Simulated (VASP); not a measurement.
# Zr12HCO in VASP: notebook, part 2 of 2

VASP 6.6.1. The steps go on from the part before.

### 3 Single point, PBE+D3(BJ)

File INCAR:

```
ALGO     = Normal         # electronic algorithm
EDIFF    = 1E-7           # SCF threshold, eV
ENCUT    = 520            # plane-wave cutoff, eV
GGA      = PE             # functional
ISIF     = 2              # what is computed and relaxed
ISMEAR   = -1             # smearing method
IVDW     = 12             # dispersion correction
LASPH    = True           # aspherical terms in the spheres
LCHARG   = False          # write CHGCAR
LREAL    = Auto         
LWAVE    = False          # write WAVECAR
NBANDS   = 90             # bands
NELM     = 80             # most SCF steps
PREC     = Accurate       # precision mode
SIGMA    = 0.05           # smearing width, eV
```

File KPOINTS:

```
k-points
0
Gamma
  3 3 1
```

File POSCAR:

```
Zr12HCO
1.0
    6.4600000000      0.0000000000      0.0000000000
    3.2300000000      5.5945240000      0.0000000000
    0.0000000000      0.0000000000     20.1453900000
Zr C H O
12 1 1 1
Direct
    0.0000000000      0.0000000000      0.0496391482
    0.5000000000      0.0000000000      0.0496391482
   -0.0000033962      0.5000067924      0.0496391482
    0.4999966038      0.5000067924      0.0496391482
   -0.1662319645      0.3286249197      0.1683660629
    0.3298112937      0.3330399512      0.1658890694
   -0.1714165016      0.8290249537      0.1649955647
    0.3272804378      0.8364607963      0.1643800393
   -0.0094698803      0.0009831042      0.2904585118
    0.5199861314      0.0294395019      0.2963556427
    0.0036297784      0.5108209385      0.2988475279
    0.5021260626      0.5263361101      0.2815036095
    0.5586662881      0.0918934301      0.3882327421
    0.6210547658      0.6041443383      0.3440588641
    0.5280480378      0.2904983516      0.4011885598
```

Potentials or basis: VASP PAW PBE potentials, release 64 (Zr_sv, C, H, O).

On the command line:

```sh
$ cat potpaw_PBE.64/Zr_sv/POTCAR potpaw_PBE.64/C/POTCAR potpaw_PBE.64/H/POTCAR potpaw_PBE.64/O/POTCAR > POTCAR
$ mpirun -np 1 vasp_std > vasp.out
```

OUTCAR:

```text
EDIFF = 1E-7
   ENCUT = 520
   GGA = PE
   ISIF = 2
   ISMEAR = -1
   IVDW = 12
   LASPH = True
   LREAL = Auto
   NELM = 80
   PREC = Accurate
 IVDW          = 12

 ion  position               nearest neighbor table
   1  0.000  0.000  0.050-   8 2.95   7 3.01   5 3.02   4 3.23   3 3.23   2 3.23   2 3.23   4 3.23
                             3 3.23
   2  0.500  0.000  0.050-   7 2.96   8 2.98   6 2.99   4 3.23   3 3.23   1 3.23   1 3.23   3 3.23
                             4 3.23
   3  1.000  0.500  0.050-   7 2.96   6 2.98   5 3.05   2 3.23   1 3.23   4 3.23   4 3.23   1 3.23
                             2 3.23
   4  0.500  0.500  0.050-   8 2.98   6 3.01   5 3.03   2 3.23   1 3.23   3 3.23   3 3.23   2 3.23
                             1 3.23
   5  0.834  0.329  0.168-  12 2.95   1 3.02   4 3.03   3 3.05   9 3.07   8 3.18   7 3.22   6 3.22
                             6 3.24   7 3.25   8 3.28  11 3.28
   6  0.330  0.333  0.166-   3 2.98   2 2.99   4 3.01  12 3.10  10 3.14   8 3.22   5 3.22   7 3.22
                             7 3.24   5 3.24  11 3.24   8 3.24
   7  0.829  0.829  0.165-   2 2.96   3 2.96   1 3.01   9 3.14  10 3.17   8 3.21   5 3.22   6 3.22
                            11 3.23   6 3.24   5 3.25   8 3.25
   8  0.327  0.836  0.164-  12 2.93   1 2.95   2 2.98   4 2.98   9 3.16   5 3.18   7 3.21   6 3.22
                             6 3.24   7 3.25   5 3.28  10 3.42
   9  0.991  0.001  0.290-  10 2.95   5 3.07  11 3.13   7 3.14   8 3.16  12 3.20  12 3.29  11 3.34
                            10 3.52
  10  0.520  0.029  0.296-  13 1.94  15 2.72   9 2.95   6 3.14  12 3.17   7 3.17  11 3.23  11 3.24
                            12 3.32   8 3.42   9 3.52
  11  0.004  0.511  0.299-   9 3.13  12 3.21  10 3.23   7 3.23   6 3.24  10 3.24   5 3.28  12 3.29
                             9 3.34
  12  0.502  0.526  0.282-  14 1.68  15 2.81   8 2.93   5 2.95   6 3.10  10 3.17   9 3.20  11 3.21
                             9 3.29  11 3.29  10 3.32
  13  0.559  0.092  0.388-  15 1.22  10 1.94
  14  0.621  0.604  0.344-  12 1.68
  15  0.528  0.290  0.401-  13 1.22  10 2.72  12 2.81

  LATTYP: Found a hexagonal cell.
 ALAT       =     6.4599999061
 C/A-ratio  =     3.1184814695

  Lattice vectors:

 A1 = (  -3.2300000000,  -5.5945240000,   0.0000000000)
 A2 = (   6.4600000000,   0.0000000000,   0.0000000000)
 A3 = (   0.0000000000,   0.0000000000,  20.1453900000)

Analysis of symmetry for initial positions (statically):
=====================================================================
 Subroutine PRICEL returns:
 Original cell was already a primitive cell.

 Routine SETGRP: Setting up the symmetry group for a
 hexagonal supercell.

 Subroutine GETGRP returns: Found  1 space group operations
 (whereof  1 operations were pure point group operations)
 out of a pool of 24 trial point group operations.

The static configuration has the point symmetry C_1 .

Analysis of symmetry for dynamics (positions and initial velocities):
=====================================================================
 Subroutine PRICEL returns:
 Original cell was already a primitive cell.

 Routine SETGRP: Setting up the symmetry group for a
 hexagonal supercell.

 Subroutine GETGRP returns: Found  1 space group operations
 (whereof  1 operations were pure point group operations)
 out of a pool of 24 trial point group operations.

[... 95 lines left out ...]
   NGXF,Y,Z  is equivalent  to a cutoff of  24.71, 24.71, 24.76 a.u.
 SYSTEM =  unknown system
   PREC   = accura    normal or accurate (medium, high low for compatibility)
   ISTART =      0    job   : 0-new  1-cont  2-samecut
   ICHARG =      2    charge: 1-file 2-atom 10-const
   ISPIN  =      1    spin polarized calculation?
   LNONCOLLINEAR =      F non collinear calculations
   LSORBIT =      F    spin-orbit coupling
   LASPH  =      T    aspherical Exc in radial PAW
   ENCUT  =  520.0 eV  38.22 Ry    6.18 a.u.  12.01 12.01 37.46*2*pi/ulx,y,z
   NELM   =     80;   NELMIN=  2; NELMDL= -5     # of ELM steps
   EDIFF  = 0.1E-06   stopping-criterion for ELM
   LREAL  =      T    real-space projection
   EDIFFG = 0.1E-05   stopping-criterion for IOM
   NSW    =      0    number of steps for IOM
   IBRION =     -1    ionic relax: 0-MD 1-quasi-New 2-CG
   NFREE  =      0    steps in history (QN), initial steepest desc. (CG)
   ISIF   =      2    stress and relaxation
   ISYM   =      2    0-nonsym 1-usesym 2-fastsym
   POTIM  = 0.5000    time-step for ionic-motion
   TEBEG  =    0.0;   TEEND  =   0.0 temperature during run
   PSTRESS=    0.0 pullay stress
   NELECT =     155.0000    total number of electrons
   NUPDOWN=      -1.0000    fix difference up-down
   EMIN   =  10.00;   EMAX   =-10.00  energy-range for DOS
   EFERMI =   0.00;   METHOD = LEGACY
   ISMEAR =    -1;   SIGMA  =   0.05  broadening in eV -4-tet -1-fermi 0-gaus
   EFERMI_NEDOS =   21; number of points for ismear=-14 and -15
   IALGO  =     38    algorithm
   IMIX   =      4    mixing-type and parameters
     AMIX     =   0.40;   BMIX     =  1.00
     AMIX_MAG =   1.60;   BMIX_MAG =  1.00
  volume/ion in A,a.u.               =      48.54       327.55
  Fermi-wavevector in a.u.,A,eV,Ry     =   0.977526  1.847256 13.001141  0.955557
  Thomas-Fermi vector in A             =   2.108230
   LORBIT       =      0    0 simple, 1 ext, 2 COOP (PROOUT), +10 PAW based schemes
   GGA     = PE    functional components
   LHFCALC =     F    Hartree Fock is set to
   AEXX    =    0.0000 exact exchange contribution
   IVDW    =    12    specifies the selected vdW correction
   LEPSILON=     F    determine dielectric tensor
   LRPA    =     F    only Hartree local field effects (RPA)
 non-spin polarized calculation
  energy-cutoff  :      520.00
  volume of cell :      728.07
 maximum number of plane-waves:     19611
   NGX = 25   NGY = 25   NGZ = 75

 number of electron     155.0000002 magnetization

 Free energy of the ion-electron system (eV)
  ---------------------------------------------------
  ext. energy  EPLUGINS =         0.00000000
  ---------------------------------------------------
  free energy    TOTEN  =      -112.68667250 eV

  energy without entropy =     -112.54682799  energy(sigma->0) =     -112.61675025

 E-fermi :   1.0898     XC(G=0):  -5.3878

 val. band max:        1.0557169009   @ k =   0.0000   0.0000   0.0000
 cond. band min:       1.1077341749   @ k =   0.0000   0.3333   0.0000
 fundamental gap:      0.0520172740
 Fermi energy:         1.0898407602

 k-point     1 :       0.0000    0.0000    0.0000
  band No.  band energies     occupation
      1     -48.0797      2.00000
      2     -47.8319      2.00000
      3     -47.8195      2.00000
      4     -47.7376      2.00000
      5     -47.7165      2.00000
      6     -47.7079      2.00000
[... 449 lines left out ...]
     88       1.9067      0.00000
     89       2.1386      0.00000
 [bands above 89 left out]

------------------------ aborting loop because EDIFF is reached ----------------------------------------

 Edisp (eV)   -4.73895

 E8    (eV) :    -2.4749

  FORCE on cell =-STRESS in cart. coord.  units (eV):
  Direction    XX          YY          ZZ          XY          YZ          ZX
  --------------------------------------------------------------------------------------
  -------------------------------------------------------------------------------------
  Total      -6.65539    -6.16071    14.45646     1.70740     2.09560     5.22766
  in kB     -14.64579   -13.55719    31.81274     3.75729     4.61156    11.50393
  external pressure =        1.20 kB  Pullay stress =        0.00 kB

 VOLUME and BASIS-vectors are now :
 -----------------------------------------------------------------------------
  energy-cutoff  :      520.00
  volume of cell :      728.07
      direct lattice vectors                 reciprocal lattice vectors
     6.460000000  0.000000000  0.000000000     0.154798762 -0.089373108  0.000000000
     3.230000000  5.594524000  0.000000000     0.000000000  0.178746217  0.000000000
     0.000000000  0.000000000 20.145390000     0.000000000  0.000000000  0.049639148

 POSITION                                       TOTAL-FORCE (eV/Angst)
 -----------------------------------------------------------------------------------
      0.00000      0.00000      1.00000         0.002775      0.142497     -0.446364
      3.23000      0.00000      1.00000        -0.051828      0.065657     -0.434511
      8.07500      2.79730      1.00000        -0.072590     -0.130434     -0.333321
      4.84500      2.79730      1.00000         0.142554     -0.059820     -0.262249
      6.44760      1.83850      3.39180         0.204602      0.000501     -0.132621
      3.20630      1.86320      3.34190        -0.117301      0.345355      0.134353
      8.03040      4.63800      3.32390         0.117709     -0.371893      0.743845
      4.81600      4.67960      3.31150        -0.096701      0.275539     -0.070411
      6.40200      0.00550      5.85140         0.580333     -0.048689      0.317723
      3.45420      0.16470      5.97020        -1.807027     -1.578422     -4.062678
      1.67340      2.85780      6.02040        -0.547421      0.398521     -0.350355
      4.94380      2.94460      5.67100        -2.393053     -0.935807     -0.877296
      3.90580      0.51410      7.82110         1.202930      0.895851      3.652042
      5.96340      3.37990      6.93120         2.821884      1.054387      2.003067
      4.34950      1.62520      8.08210         0.013135     -0.053242      0.118775
 -----------------------------------------------------------------------------------
    total drift:                               -0.004391      0.006158      0.008249

  FREE ENERGIE OF THE ION-ELECTRON SYSTEM (eV)
  ---------------------------------------------------
  free  energy   TOTEN  =      -117.4256231573 eV

  energy  without entropy=     -117.2857786533  energy(sigma->0) =     -117.35570091
```

It took 12 min on 1 thread of AMD EPYC 9R45 (Zen 5), shared host; peak memory 0.79 GiB.

What came out:

```yaml
Free_energy: -117.4256 eV
Largest_force: 4.718 eV/Å
Band_gap_on_the_k_mesh: zero (an odd number of electrons rules out a gap without spin polarisation)
Dispersion_energy_per_atom: -0.316 eV
```

Forces on the atoms (eV/Å):
```
Zr   0.003  0.142 -0.446
Zr  -0.052  0.066 -0.435
Zr  -0.073 -0.130 -0.333
Zr   0.143 -0.060 -0.262
Zr   0.205  0.001 -0.133
Zr  -0.117  0.345  0.134
Zr   0.118 -0.372  0.744
Zr  -0.097  0.276 -0.070
Zr   0.580 -0.049  0.318
Zr  -1.807 -1.578 -4.063
Zr  -0.547  0.399 -0.350
Zr  -2.393 -0.936 -0.877
C    1.203  0.896  3.652
H    2.822  1.054  2.003
O    0.013 -0.053  0.119
```

Levels at points of the mesh, in eV from the Fermi level:
| k point | band 75 | band 76 | band 77 | band 78 | band 79 | band 80 |
| --- | --- | --- | --- | --- | --- | --- |
| (0.00, 0.00, 0.00) | -0.03 | 0.24 | 0.44 | 0.60 | 0.66 | 0.70 |

Caveat: the k points lie up to 0.37 Å⁻¹ apart, too coarse for converged energies and pressures of a metal; there is no dipole correction, which matters where the two faces differ.

The gap in the log of VASP goes by the Fermi energy; the results here count the filled bands.